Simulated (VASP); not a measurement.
Input of a VASP 6.6.1 run:

The input INCAR:

```
  PREC = Accurate
  ENCUT = 520
  EDIFF = 1E-6
  ISMEAR = -1
  SIGMA = 0.05
  LREAL = F
  LASPH = T
  NELM = 100
  ALGO = Normal
  ISIF = 2
  LWAVE = F
  LCHARG = F
  GGA = PS
  NBANDS = 28
```

File KPOINTS:

```
Automatic mesh
0
Gamma
  10 10 10
```

POSCAR

```
TiCo3
1.0
    3.2588250622      0.0000000000      0.0000000000
    0.0000000000      3.2588250622      0.0000000000
    0.0000000000      0.0000000000      3.2588250622
Ti Co
1 3
Direct
    0.0000000000      0.0000000000      0.0000000000
    0.0000000000      0.5000000000      0.5000000000
    0.5000000000      0.0000000000      0.5000000000
    0.5000000000      0.5000000000      0.0000000000
```

Potentials or basis: VASP PAW PBE potentials, release 64 (Ti_sv, Co).

The run is started by

```bash
$ cat potpaw_PBE.64/Ti_sv/POTCAR potpaw_PBE.64/Co/POTCAR > POTCAR
$ mpirun -np 1 vasp_std > vasp.out
```

(1) What does it give for the band gap on the k mesh?

(2) Predict the pressure.

## Answers

(1) zero (an odd number of electrons rules out a gap without spin polarisation).

(2) 94.2 GPa.

Caveat: the cell stands under pressure; the PAW data sets were made with another functional, which shifts forces and pressure a little; the run has no spin polarisation.

The PBEsol single point behind this (4 atoms in its input) needed 47 s of wall time on one MPI rank of Intel Xeon 8259CL. The host was shared, so the time is rough.
